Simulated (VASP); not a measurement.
Si, 8 atoms in the cell. The typed cell holds 8 atoms: a = 5.470 Å, b = 5.470 Å, c = 5.470 Å, α = 90.00°, β = 90.00°, γ = 90.00°.  This cell differs from its parent crystal: atoms moved at random.

```yaml
Program: VASP 6.6.1
Task: single point
Functional: PBE
Potentials_or_basis: VASP PAW PBE potentials, release 64 (Si)
Cutoff: 520 eV
k_mesh: 6 × 6 × 6
Occupations: gaussian, width 0.05 eV
Spin: no spin polarisation
Dipole_correction: no
Further_INCAR_settings: ALGO = Fast; EDIFF = 1e-06; NBANDS = 26
```

Potentials or basis: VASP PAW PBE potentials, release 64 (Si).

Command:

```sh
$ cat potpaw_PBE.64/Si/POTCAR > POTCAR
$ mpirun -np 1 vasp_std > vasp.out
```

Hardware: 1 thread of Oxide Virtual Turin-like Processor (shared host).

Estimate the wall time of this run.

It took 10 min on 1 thread of Oxide Virtual Turin-like Processor, on a shared host, peak memory 0.42 GiB. Counts: scf iterations 15, k points 112.
